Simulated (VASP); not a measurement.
# CuI (I-4m2) in VASP: single point with PBE

Aim: the single point of CuI with PBE.

All numbers are computed with VASP 6.6.1; they aren't measurements. Logs are shortened: lines on timing, memory, paths and dates and some standing lists are left out, and cuts for length are marked.

### 1 The cell of the first run

The structure is tetragonal, space group I-4m2 (No. 119). The conventional cell has a = 4.396 Å, b = 4.396 Å, c = 6.738 Å, α = 90.00°, β = 90.00°, γ = 90.00°. Within 3.7 Å of Cu (site symmetry -4m2) lie 4 I at 2.77 Å. I (site symmetry -4m2) has 4 Cu at 2.77 Å within 3.7 Å.

### 2 Single point, PBE (32.56 Å³/atom)

Contents of INCAR:

```
SYSTEM = CuI
PREC     = Accurate       ! precision mode
ENCUT    = 520            ! plane-wave cutoff, eV
EDIFF    = 1E-6           ! SCF threshold, eV
ISMEAR   = 0              ! smearing method
SIGMA    = 0.05           ! smearing width, eV
LREAL    = .FALSE.        ! projectors in reciprocal space
LASPH    = .TRUE.         ! aspherical terms in the spheres
NELM     = 100            ! most SCF steps
ALGO     = Normal         ! electronic algorithm
ISIF     = 2              ! what is computed and relaxed
LWAVE    = .FALSE.        ! write WAVECAR
LCHARG   = .FALSE.        ! write CHGCAR
GGA      = PE             ! functional
NBANDS   = 16             ! bands
```

Contents of KPOINTS:

```
regular mesh
0
G
  8 8 8
  0 0 0
```

Contents of POSCAR:

```
CuI
1.0
    0.0000000000      3.3688607667      3.1086654671
    3.1086654671      0.0000000000      3.1086654671
    3.1086654671      3.3688607667      0.0000000000
Cu I
1 1
Direct
    0.7500000000      0.7500000000      0.7500000000
    0.0000000000      0.0000000000      0.0000000000
```

Potentials or basis: VASP PAW PBE potentials, release 64 (Cu, I).

The run is started by

```console
cat potpaw_PBE.64/Cu/POTCAR potpaw_PBE.64/I/POTCAR > POTCAR
mpirun -np 1 vasp_std > vasp.out
```

OUTCAR:

```text
SYSTEM = CuI
   PREC = Accurate
   ENCUT = 520
   EDIFF = 1E-6
   ISMEAR = 0
   LREAL = .FALSE.
   LASPH = .TRUE.
   NELM = 100
   ISIF = 2
   GGA = PE

 ion  position               nearest neighbor table
   1  0.750  0.750  0.750-   2 2.77   2 2.77   2 2.77   2 2.77
   2  0.000  0.000  0.000-   1 2.77   1 2.77   1 2.77   1 2.77

  LATTYP: Found a body centered tetragonal cell.
 ALAT       =     4.3963168645
 C/A-ratio  =     1.5325832375

  Lattice vectors:

 A1 = (   0.0000000000,  -3.3688607667,   3.1086654671)
 A2 = (   0.0000000000,  -3.3688607667,  -3.1086654671)
 A3 = (   3.1086654671,   3.3688607667,   0.0000000000)

Analysis of symmetry for initial positions (statically):
=====================================================================
 Subroutine PRICEL returns:
 Original cell was already a primitive cell.

 Routine SETGRP: Setting up the symmetry group for a
 body centered tetragonal supercell.

 Subroutine GETGRP returns: Found  8 space group operations
 (whereof  8 operations were pure point group operations)
 out of a pool of 16 trial point group operations.

The static configuration has the point symmetry D_2d.

Analysis of symmetry for dynamics (positions and initial velocities):
=====================================================================
 Subroutine PRICEL returns:
 Original cell was already a primitive cell.

 Routine SETGRP: Setting up the symmetry group for a
 body centered tetragonal supercell.

 Subroutine GETGRP returns: Found  8 space group operations
 (whereof  8 operations were pure point group operations)
 out of a pool of 16 trial point group operations.

The dynamic configuration has the point symmetry D_2d.

 Subroutine INISYM returns: Found  8 space group operations
 (whereof  8 operations are pure point group operations),
 and found     1 'primitive' translations

----------------------------------------------------------------------------------------

                                     Primitive cell

  volume of cell :      65.1120

  direct lattice vectors                    reciprocal lattice vectors
     0.000000000  3.368860767  3.108665467    -0.160840723  0.148418125  0.160840723
     3.108665467  0.000000000  3.108665467     0.160840723 -0.148418125  0.160840723
     3.108665467  3.368860767  0.000000000     0.160840723  0.148418125 -0.160840723

  length of vectors
     4.583996493  4.396316864  4.583996493     0.271601576  0.271601576  0.271601576

  position of ions in fractional coordinates (direct lattice)
     0.750000000  0.750000000  0.750000000
     0.000000000  0.000000000  0.000000000

  ion indices of the primitive-cell ions
   primitive index   ion index
                 1           1
                 2           2

----------------------------------------------------------------------------------------

 KPOINTS: regular mesh

Automatic generation of k-mesh.
 Grid dimensions read from file:
 generate k-points for:    8    8    8

 Generating k-lattice:

  Cartesian coordinates                     Fractional coordinates (reciprocal lattice)
    -0.020105090  0.018552266  0.020105090     0.125000000  0.000000000  0.000000000
     0.020105090 -0.018552266  0.020105090     0.000000000  0.125000000  0.000000000
     0.020105090  0.018552266 -0.020105090     0.000000000  0.000000000  0.125000000

  Length of vectors
     0.033950197  0.033950197  0.033950197

  Shift w.r.t. Gamma in fractional coordinates (k-lattice)
     0.000000000  0.000000000  0.000000000

 Subroutine IBZKPT returns following result:
 ===========================================

 Found     59 irreducible k-points:

 Following reciprocal coordinates:
            Coordinates               Weight
  0.000000  0.000000  0.000000      1.000000
  0.125000  0.000000 -0.000000      8.000000
  0.250000  0.000000 -0.000000      8.000000
  0.375000  0.000000 -0.000000      8.000000
  0.500000  0.000000 -0.000000      4.000000
  0.125000  0.125000  0.000000      4.000000
[... 16 lines left out ...]
  0.250000  0.000000  0.125000      8.000000
  0.375000  0.000000  0.125000      8.000000
 [... further k-points ...]
   k-points           NKPTS =     59   k-points in BZ     NKDIM =     59   number of bands    NBANDS=     16
   number of dos      NEDOS =    301   number of ions     NIONS =      2
   total plane-waves  NPLWV =  46656
   dimension x,y,z NGX =    36 NGY =   36 NGZ =   36
   dimension x,y,z NGXF=    72 NGYF=   72 NGZF=   72
   ions per type =               1   1
   NGX,Y,Z   is equivalent  to a cutoff of  13.06, 13.61, 13.06 a.u.
   NGXF,Y,Z  is equivalent  to a cutoff of  26.11, 27.23, 26.11 a.u.
 SYSTEM =  CuI
   PREC   = accura    normal or accurate (medium, high low for compatibility)
   ISTART =      0    job   : 0-new  1-cont  2-samecut
   ICHARG =      2    charge: 1-file 2-atom 10-const
   ISPIN  =      1    spin polarized calculation?
   LNONCOLLINEAR =      F non collinear calculations
   LSORBIT =      F    spin-orbit coupling
   LASPH  =      T    aspherical Exc in radial PAW
   ENCUT  =  520.0 eV  38.22 Ry    6.18 a.u.   8.52  8.17  8.52*2*pi/ulx,y,z
   NELM   =    100;   NELMIN=  2; NELMDL= -5     # of ELM steps
   EDIFF  = 0.1E-05   stopping-criterion for ELM
   LREAL  =      F    real-space projection
   EDIFFG = 0.1E-04   stopping-criterion for IOM
   NSW    =      0    number of steps for IOM
   IBRION =     -1    ionic relax: 0-MD 1-quasi-New 2-CG
   NFREE  =      0    steps in history (QN), initial steepest desc. (CG)
   ISIF   =      2    stress and relaxation
   ISYM   =      2    0-nonsym 1-usesym 2-fastsym
   POTIM  = 0.5000    time-step for ionic-motion
   TEBEG  =    0.0;   TEEND  =   0.0 temperature during run
   PSTRESS=    0.0 pullay stress
   NELECT =      18.0000    total number of electrons
   NUPDOWN=      -1.0000    fix difference up-down
   EMIN   =  10.00;   EMAX   =-10.00  energy-range for DOS
   EFERMI =   0.00;   METHOD = LEGACY
   ISMEAR =     0;   SIGMA  =   0.05  broadening in eV -4-tet -1-fermi 0-gaus
   EFERMI_NEDOS =   21; number of points for ismear=-14 and -15
   IALGO  =     38    algorithm
   IMIX   =      4    mixing-type and parameters
     AMIX     =   0.40;   BMIX     =  1.00
     AMIX_MAG =   1.60;   BMIX_MAG =  1.00
  volume/ion in A,a.u.               =      32.56       219.70
  Fermi-wavevector in a.u.,A,eV,Ry     =   1.066462  2.015321 15.474462  1.137341
  Thomas-Fermi vector in A             =   2.202047
   LORBIT       =      0    0 simple, 1 ext, 2 COOP (PROOUT), +10 PAW based schemes
   GGA     = PE    functional components
   LHFCALC =     F    Hartree Fock is set to
   AEXX    =    0.0000 exact exchange contribution
   IVDW    =     0    specifies the selected vdW correction
   LEPSILON=     F    determine dielectric tensor
   LRPA    =     F    only Hartree local field effects (RPA)
 non-spin polarized calculation
 Gauss-broadening in eV      SIGMA  =   0.05
  energy-cutoff  :      520.00
  volume of cell :       65.11
 maximum number of plane-waves:      1785
 NGX is ok and might be reduce to    36

 number of electron      18.0000001 magnetization

 Free energy of the ion-electron system (eV)
  ---------------------------------------------------
  ext. energy  EPLUGINS =         0.00000000
  ---------------------------------------------------
  free energy    TOTEN  =        -5.42123983 eV

  energy without entropy =       -5.42123983  energy(sigma->0) =       -5.42123983

 E-fermi :   3.1093     XC(G=0):  -8.2362

 val. band max:        2.9114029487   @ k =   0.0000   0.0000   0.0000
 cond. band min:       3.6603708173   @ k =   0.0000   0.0000   0.0000
 fundamental gap:      0.7489678687
 Fermi energy:         3.1092865653

 k-point     1 :       0.0000    0.0000    0.0000
  band No.  band energies     occupation
      1     -10.3942      2.00000
      2      -0.1897      2.00000
      3      -0.0798      2.00000
      4      -0.0798      2.00000
      5       1.5621      2.00000
      6       1.6096      2.00000
[... 8 lines left out ...]
     15      11.6244      0.00000
     16      12.7206      0.00000

 k-point     2 :       0.1250    0.0000   -0.0000
  band No.  band energies     occupation
      1     -10.3452      2.00000
      2      -0.4094      2.00000
      3      -0.1573      2.00000
      4      -0.0681      2.00000
      5       1.5616      2.00000
      6       1.6031      2.00000
[... 8 lines left out ...]
     15      11.6464      0.00000
     16      12.0571      0.00000

 k-point     3 :       0.2500    0.0000   -0.0000
  band No.  band energies     occupation
      1     -10.2218      2.00000
      2      -1.0286      2.00000
      3      -0.1984      2.00000
      4      -0.0408      2.00000
      5       1.5702      2.00000
      6       1.5939      2.00000
[... 8 lines left out ...]
     15      11.6551      0.00000
     16      11.9423      0.00000

 k-point     4 :       0.3750    0.0000   -0.0000
  band No.  band energies     occupation
      1     -10.0903      2.00000
      2      -1.5890      2.00000
      3      -0.2376      2.00000
      4      -0.0149      2.00000
      5       1.5961      2.00000
      6       1.5977      2.00000
[... 8 lines left out ...]
     15      12.1974      0.00000
     16      12.4360      0.00000
[... 324 lines left out ...]
 k-point    22 :       0.1250    0.0000    0.1250
  band No.  band energies     occupation
      1     -10.3363      2.00000
      2      -0.5107      2.00000
      3      -0.0839      2.00000
      4      -0.0839      2.00000
      5       1.5401      2.00000
      6       1.6164      2.00000
[... 8 lines left out ...]
     15      11.6907      0.00000
     16      12.8423      0.00000

 k-point    23 :       0.2500    0.0000    0.1250
  band No.  band energies     occupation
      1     -10.2431      2.00000
      2      -0.9279      2.00000
      3      -0.1518      2.00000
      4      -0.0753      2.00000
      5       1.5293      2.00000
      6       1.6182      2.00000
[... 8 lines left out ...]
     15      12.5393      0.00000
     16      12.6366      0.00000

 k-point    24 :       0.3750    0.0000    0.1250
  band No.  band energies     occupation
      1     -10.1136      2.00000
      2      -1.4179      2.00000
      3      -0.2926      2.00000
      4      -0.0485      2.00000
      5       1.5489      2.00000
      6       1.6169      2.00000
[... 8 lines left out ...]
     15      12.4801      0.00000
     16      12.7400      0.00000

 [... further k-points ...]

------------------------ aborting loop because EDIFF is reached ----------------------------------------

  FORCE on cell =-STRESS in cart. coord.  units (eV):
  Direction    XX          YY          ZZ          XY          YZ          ZX
  --------------------------------------------------------------------------------------
  -------------------------------------------------------------------------------------
  Total       -1.3709280     -2.0021932     -1.3709280      0.0000000     -0.0000000      0.0000000
  in kB      -33.7337179    -49.2669327    -33.7337179      0.0000000     -0.0000000      0.0000000
  external PRESSURE =     -38.9114562 kB  Pullay stress =       0.0000000 kB

 VOLUME and BASIS-vectors are now :
 -----------------------------------------------------------------------------
  energy-cutoff  :      520.00
  volume of cell :       65.11
      direct lattice vectors                 reciprocal lattice vectors
     0.000000000  3.368860767  3.108665467    -0.160840723  0.148418125  0.160840723
     3.108665467  0.000000000  3.108665467     0.160840723 -0.148418125  0.160840723
     3.108665467  3.368860767  0.000000000     0.160840723  0.148418125 -0.160840723

 POSITION                                       TOTAL-FORCE (eV/Angst)
 -----------------------------------------------------------------------------------
      4.66300      5.05329      4.66300         0.000000      0.000000      0.000000
      0.00000      0.00000      0.00000        -0.000000     -0.000000     -0.000000
 -----------------------------------------------------------------------------------
    total drift:                               -0.000000     -0.000002     -0.000000

  FREE ENERGIE OF THE ION-ELECTRON SYSTEM (eV)
  ---------------------------------------------------
  free  energy   TOTEN  =        -5.4212398302 eV

  energy  without entropy=       -5.4212398302  energy(sigma->0) =       -5.42123983
```

Run time: 48 s. Hardware: 1 thread of Intel Xeon Platinum 8488C (Sapphire Rapids), shared host; peak memory 0.24 GiB.

Results:

| Item | Value |
| --- | --- |
| Free energy | -5.4212 eV |
| Pressure | -3.9 GPa |
| Band gap on the k mesh | 0.75 eV |

Stress tensor (GPa, compression positive):
```
-3.37  0.00  0.00
 0.00 -4.93  0.00
 0.00  0.00 -3.37
```

Caveat: the cell stands under tension; semilocal functionals underestimate gaps, and a narrow one can read as zero; spin-orbit coupling is left out, which moves the levels of the heavy elements. PBE gaps usually lie below the measured ones, often by a third to a half.
